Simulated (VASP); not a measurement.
# C (R3m) in VASP: single point with LDA

Aim: the single point of C with LDA.

All numbers are computed with VASP 6.6.1; they aren't measurements. Logs are shortened: lines on timing, memory, paths and dates and some standing lists are left out, and cuts for length are marked.

## (1) The cell of the first run

Symmetry: R3m, No. 160, trigonal system. Conventional cell: a = 2.491 Å, b = 2.491 Å, c = 30.762 Å, α = 90.00°, β = 90.00°, γ = 120.00°. Within 2.0 Å of C (site symmetry 3m) lie 4 C at 1.51 to 1.53 Å. Within 2.0 Å of C (site symmetry 3m) lie 4 C at 1.53 to 1.55 Å. Within 2.0 Å of C (site symmetry 3m) lie 4 C at 1.47 to 1.68 Å. Within 1.8 Å of C (site symmetry 3m) lie 4 C at 1.38 to 1.62 Å. C (site symmetry 3m) has 4 C at 1.53 to 1.68 Å within 2.0 Å. C (site symmetry 3m) has 4 C at 1.38 to 1.53 Å within 1.8 Å. Within 2.0 Å of C (site symmetry 3m) lie 4 C at 1.51 to 1.70 Å. C (site symmetry 3m) has 4 C at 1.41 to 1.55 Å within 1.9 Å.

## (2) Single point, LDA (atoms displaced along a vibrational mode)

INCAR

```
SYSTEM = C
  PREC = Accurate
  ENCUT = 520
  EDIFF = 1E-6
  ISMEAR = 0
  SIGMA = 0.05
  LREAL = .FALSE.
  LASPH = .TRUE.
  NELM = 100
  ALGO = Normal
  ISIF = 2
  LWAVE = .FALSE.
  LCHARG = .FALSE.
  NBANDS = 31
```

KPOINTS

```
Automatic mesh
0
G
  12 12 12
  0 0 0
```

POSCAR

```
C
1.0
    1.2456453758      0.7191736930     10.2538776052
   -1.2456453758      0.7191736930     10.2538776052
    0.0000000000     -1.4383473861     10.2538776052
C
10
Direct
    0.0254237057      0.0254237057      0.0254237057
    0.9757866007      0.9757866007      0.9757866007
    0.1047946865      0.1047946865      0.1047946865
    0.8874033869      0.8874033869      0.8874033869
    0.1594240518      0.1594240518      0.1594240518
    0.8426927254      0.8426927254      0.8426927254
    0.3736477763      0.3736477763      0.3736477763
    0.6239186225      0.6239186225      0.6239186225
    0.4287760910      0.4287760910      0.4287760910
    0.5781323532      0.5781323532      0.5781323532
```

Potentials or basis: VASP PAW LDA potentials, release 64 (C).

Run with:

```console
$ cat potpaw_LDA.64/C/POTCAR > POTCAR
$ mpirun -np 1 vasp_std > vasp.out
```

OUTCAR:

```text
SYSTEM = C
   PREC = Accurate
   ENCUT = 520
   EDIFF = 1E-6
   ISMEAR = 0
   LREAL = .FALSE.
   LASPH = .TRUE.
   NELM = 100
   ISIF = 2

 ion  position               nearest neighbor table
   1  0.025  0.025  0.025-   7 1.51   7 1.51   7 1.51   2 1.53
   2  0.976  0.976  0.976-   1 1.53   8 1.55   8 1.55   8 1.55
   3  0.105  0.105  0.105-   9 1.47   9 1.47   9 1.47   5 1.68
   4  0.887  0.887  0.887-   6 1.38  10 1.62  10 1.62  10 1.62
   5  0.159  0.159  0.159-   6 1.53   6 1.53   6 1.53   3 1.68
   6  0.843  0.843  0.843-   4 1.38   5 1.53   5 1.53   5 1.53
   7  0.374  0.374  0.374-   1 1.51   1 1.51   1 1.51   9 1.70
   8  0.624  0.624  0.624-  10 1.41   2 1.55   2 1.55   2 1.55
   9  0.429  0.429  0.429-   3 1.47   3 1.47   3 1.47   7 1.70
  10  0.578  0.578  0.578-   8 1.41   4 1.62   4 1.62   4 1.62

  LATTYP: Found a trigonal (rhomboedric) cell.
 ALAT       =    10.3542671950
 COS(alpha) =     0.9710545637

  Lattice vectors:

 A1 = (   1.2456453758,   0.7191736930,  10.2538776052)
 A2 = (  -1.2456453758,   0.7191736930,  10.2538776052)
 A3 = (   0.0000000000,  -1.4383473861,  10.2538776052)

Analysis of symmetry for initial positions (statically):
=====================================================================
 Subroutine PRICEL returns:
 Original cell was already a primitive cell.

 Routine SETGRP: Setting up the symmetry group for a
 trigonal (rhombohedral) supercell.

 Subroutine GETGRP returns: Found  6 space group operations
 (whereof  6 operations were pure point group operations)
 out of a pool of 12 trial point group operations.

The static configuration has the point symmetry C_3v.

Analysis of symmetry for dynamics (positions and initial velocities):
=====================================================================
 Subroutine PRICEL returns:
 Original cell was already a primitive cell.

 Routine SETGRP: Setting up the symmetry group for a
 trigonal (rhombohedral) supercell.

 Subroutine GETGRP returns: Found  6 space group operations
 (whereof  6 operations were pure point group operations)
 out of a pool of 12 trial point group operations.

The dynamic configuration has the point symmetry C_3v.

 Subroutine INISYM returns: Found  6 space group operations
 (whereof  6 operations are pure point group operations),
 and found     1 'primitive' translations

----------------------------------------------------------------------------------------

                                     Primitive cell

  volume of cell :      55.1147

  direct lattice vectors                    reciprocal lattice vectors
     1.245645376  0.719173693 10.253877605     0.401398351  0.231747446  0.032508027
    -1.245645376  0.719173693 10.253877605    -0.401398351  0.231747446  0.032508027
     0.000000000 -1.438347386 10.253877605     0.000000000 -0.463494892  0.032508027

  length of vectors
    10.354267195 10.354267195 10.354267195     0.464633497  0.464633497  0.464633497

  position of ions in fractional coordinates (direct lattice)
     0.025423706  0.025423706  0.025423706
     0.975786601  0.975786601  0.975786601
     0.104794686  0.104794686  0.104794686
     0.887403387  0.887403387  0.887403387
     0.159424052  0.159424052  0.159424052
     0.842692725  0.842692725  0.842692725
     0.373647776  0.373647776  0.373647776
     0.623918622  0.623918622  0.623918622
     0.428776091  0.428776091  0.428776091
     0.578132353  0.578132353  0.578132353

  ion indices of the primitive-cell ions
   primitive index   ion index
                 1           1
                 2           2
                 3           3
                 4           4
                 5           5
                 6           6
                 7           7
                 8           8
                 9           9
                10          10

----------------------------------------------------------------------------------------

 KPOINTS: Automatic mesh

Automatic generation of k-mesh.
 Grid dimensions read from file:
 generate k-points for:   12   12   12

 Generating k-lattice:

  Cartesian coordinates                     Fractional coordinates (reciprocal lattice)
     0.033449863  0.019312287  0.002709002     0.083333333  0.000000000  0.000000000
    -0.033449863  0.019312287  0.002709002     0.000000000  0.083333333  0.000000000
     0.000000000 -0.038624574  0.002709002    -0.000000000 -0.000000000  0.083333333

  Length of vectors
     0.038719458  0.038719458  0.038719458

  Shift w.r.t. Gamma in fractional coordinates (k-lattice)
     0.000000000  0.000000000  0.000000000

 Subroutine IBZKPT returns following result:
 ===========================================

 Found    189 irreducible k-points:

 Following reciprocal coordinates:
            Coordinates               Weight
  0.000000  0.000000  0.000000      1.000000
  0.083333  0.000000  0.000000      6.000000
  0.166667  0.000000 -0.000000      6.000000
  0.250000  0.000000  0.000000      6.000000
  0.333333 -0.000000  0.000000      6.000000
  0.416667  0.000000  0.000000      6.000000
[... 16 lines left out ...]
  0.500000  0.166667  0.000000     12.000000
 -0.416667  0.166667 -0.000000     12.000000
 [... further k-points ...]
   k-points           NKPTS =    189   k-points in BZ     NKDIM =    189   number of bands    NBANDS=     31
   number of dos      NEDOS =    301   number of ions     NIONS =     10
   total plane-waves  NPLWV = 512000
   dimension x,y,z NGX =    80 NGY =   80 NGZ =   80
   dimension x,y,z NGXF=   160 NGYF=  160 NGZF=  160
   ions per type =              10
   NGX,Y,Z   is equivalent  to a cutoff of  12.84, 12.84, 12.84 a.u.
   NGXF,Y,Z  is equivalent  to a cutoff of  25.69, 25.69, 25.69 a.u.
 SYSTEM =  C
   PREC   = accura    normal or accurate (medium, high low for compatibility)
   ISTART =      0    job   : 0-new  1-cont  2-samecut
   ICHARG =      2    charge: 1-file 2-atom 10-const
   ISPIN  =      1    spin polarized calculation?
   LNONCOLLINEAR =      F non collinear calculations
   LSORBIT =      F    spin-orbit coupling
   LASPH  =      T    aspherical Exc in radial PAW
   ENCUT  =  520.0 eV  38.22 Ry    6.18 a.u.  19.25 19.25 19.25*2*pi/ulx,y,z
   NELM   =    100;   NELMIN=  2; NELMDL= -5     # of ELM steps
   EDIFF  = 0.1E-05   stopping-criterion for ELM
   LREAL  =      F    real-space projection
   EDIFFG = 0.1E-04   stopping-criterion for IOM
   NSW    =      0    number of steps for IOM
   IBRION =     -1    ionic relax: 0-MD 1-quasi-New 2-CG
   NFREE  =      0    steps in history (QN), initial steepest desc. (CG)
   ISIF   =      2    stress and relaxation
   ISYM   =      2    0-nonsym 1-usesym 2-fastsym
   POTIM  = 0.5000    time-step for ionic-motion
   TEBEG  =    0.0;   TEEND  =   0.0 temperature during run
   PSTRESS=    0.0 pullay stress
   NELECT =      40.0000    total number of electrons
   NUPDOWN=      -1.0000    fix difference up-down
   EMIN   =  10.00;   EMAX   =-10.00  energy-range for DOS
   EFERMI =   0.00;   METHOD = LEGACY
   ISMEAR =     0;   SIGMA  =   0.05  broadening in eV -4-tet -1-fermi 0-gaus
   EFERMI_NEDOS =   21; number of points for ismear=-14 and -15
   IALGO  =     38    algorithm
   IMIX   =      4    mixing-type and parameters
     AMIX     =   0.40;   BMIX     =  1.00
     AMIX_MAG =   1.60;   BMIX_MAG =  1.00
  volume/ion in A,a.u.               =       5.51        37.19
  Fermi-wavevector in a.u.,A,eV,Ry     =   1.471202  2.780169 29.448929  2.164435
  Thomas-Fermi vector in A             =   2.586366
   LORBIT       =      0    0 simple, 1 ext, 2 COOP (PROOUT), +10 PAW based schemes
   GGA     = CA    functional components
   LHFCALC =     F    Hartree Fock is set to
   AEXX    =    0.0000 exact exchange contribution
   IVDW    =     0    specifies the selected vdW correction
   LEPSILON=     F    determine dielectric tensor
   LRPA    =     F    only Hartree local field effects (RPA)
 non-spin polarized calculation
 Gauss-broadening in eV      SIGMA  =   0.05
  energy-cutoff  :      520.00
  volume of cell :       55.11
 maximum number of plane-waves:      1508
 NGX is ok and might be reduce to    80

 number of electron      40.0000001 magnetization

 Free energy of the ion-electron system (eV)
  ---------------------------------------------------
  ext. energy  EPLUGINS =         0.00000000
  ---------------------------------------------------
  free energy    TOTEN  =       -98.99251269 eV

  energy without entropy =      -98.99251269  energy(sigma->0) =      -98.99251269

 E-fermi :  11.4787     XC(G=0): -13.6380

 val. band max:       11.2455814300   @ k =   0.0000   0.0000   0.0000
 cond. band min:      14.3008517110   @ k =  -0.3333   0.3333   0.0000
 fundamental gap:      3.0552702811
 Fermi energy:        11.4786740444

 k-point     1 :       0.0000    0.0000    0.0000
  band No.  band energies     occupation
      1     -11.6907      2.00000
      2     -10.5998      2.00000
      3     -10.4531      2.00000
      4      -7.8460      2.00000
      5      -6.5845      2.00000
      6      -1.8094      2.00000
[... 23 lines left out ...]
     30      18.6068      0.00000
     31      18.9693      0.00000

 k-point     2 :       0.0833    0.0000    0.0000
  band No.  band energies     occupation
      1     -11.5164      2.00000
      2     -10.4463      2.00000
      3     -10.2605      2.00000
      4      -7.6936      2.00000
      5      -6.4055      2.00000
      6      -1.7190      2.00000
[... 23 lines left out ...]
     30      19.2386      0.00000
     31      19.4400      0.00000

 k-point     3 :       0.1667    0.0000   -0.0000
  band No.  band energies     occupation
      1     -10.9953      2.00000
      2      -9.9710      2.00000
      3      -9.7018      2.00000
      4      -7.2370      2.00000
      5      -5.8741      2.00000
      6      -1.4122      2.00000
[... 703 lines left out ...]
     30      20.7865      0.00000
     31      21.5087      0.00000

 k-point    24 :      -0.4167    0.1667   -0.0000
  band No.  band energies     occupation
      1      -5.6325      2.00000
      2      -5.2408      2.00000
      3      -4.8424      2.00000
      4      -4.0026      2.00000
      5      -3.8615      2.00000
      6      -2.9075      2.00000
[... 23 lines left out ...]
     30      20.7815      0.00000
     31      21.7238      0.00000

 [... further k-points ...]

------------------------ aborting loop because EDIFF is reached ----------------------------------------

  FORCE on cell =-STRESS in cart. coord.  units (eV):
  Direction    XX          YY          ZZ          XY          YZ          ZX
  --------------------------------------------------------------------------------------
  -------------------------------------------------------------------------------------
  Total        2.0075530      2.0075530      5.3585352      0.0000000     -0.0000000      0.0000000
  in kB       58.3592923     58.3592923    155.7718868      0.0000000     -0.0000000      0.0000000
  external PRESSURE =      90.8301572 kB  Pullay stress =       0.0000000 kB

 VOLUME and BASIS-vectors are now :
 -----------------------------------------------------------------------------
  energy-cutoff  :      520.00
  volume of cell :       55.11
      direct lattice vectors                 reciprocal lattice vectors
     1.245645376  0.719173693 10.253877605     0.401398351  0.231747446  0.032508027
    -1.245645376  0.719173693 10.253877605    -0.401398351  0.231747446  0.032508027
     0.000000000 -1.438347386 10.253877605     0.000000000 -0.463494892  0.032508027

 POSITION                                       TOTAL-FORCE (eV/Angst)
 -----------------------------------------------------------------------------------
      0.00000     -0.00000      0.78207         0.000000      0.000000     -1.375165
      0.00000     -0.00000     30.01679         0.000000      0.000000     -1.381666
      0.00000     -0.00000      3.22366         0.000000     -0.000000      7.129204
      0.00000     -0.00000     27.29798         0.000000     -0.000000     10.862434
      0.00000     -0.00000      4.90414         0.000000      0.000000     -1.390946
      0.00000     -0.00000     25.92260         0.000000      0.000000     -4.210483
      0.00000     -0.00000     11.49402         0.000000     -0.000000      1.783241
      0.00000     -0.00000     19.19276         0.000000     -0.000000      4.288827
      0.00000     -0.00000     13.18985         0.000000      0.000000     -6.308964
      0.00000     -0.00000     17.78430         0.000000      0.000000     -9.396481
 -----------------------------------------------------------------------------------
    total drift:                               -0.000000     -0.000000      0.000558

  FREE ENERGIE OF THE ION-ELECTRON SYSTEM (eV)
  ---------------------------------------------------
  free  energy   TOTEN  =       -98.9925126941 eV

  energy  without entropy=      -98.9925126941  energy(sigma->0) =      -98.99251269
```

It took 40 min on 1 thread of Intel Xeon 6975P-C (Granite Rapids), shared host; peak memory 0.74 GiB.

Results:

| Item | Value |
| --- | --- |
| Free energy | -98.9925 eV |
| Pressure | 9.1 GPa |
| Largest force | 10.862 eV/Å |
| Band gap on the k mesh | 3.06 eV (least direct gap 3.86 eV) |

Forces on the atoms (eV/Å):
```
C    0.000  0.000 -1.375
C    0.000  0.000 -1.382
C    0.000  0.000  7.129
C    0.000  0.000 10.862
C    0.000  0.000 -1.391
C    0.000  0.000 -4.210
C    0.000  0.000  1.783
C    0.000  0.000  4.289
C    0.000  0.000 -6.309
C    0.000  0.000 -9.396
```

Caveat: the cell differs from its parent crystal (atoms displaced along a vibrational mode); the stress differs along the axes, from 6 to 16 GPa; forces of over 1 eV/Å act on the atoms, so gaps and moduli don't describe the material at rest. A k mesh can miss the band edges.
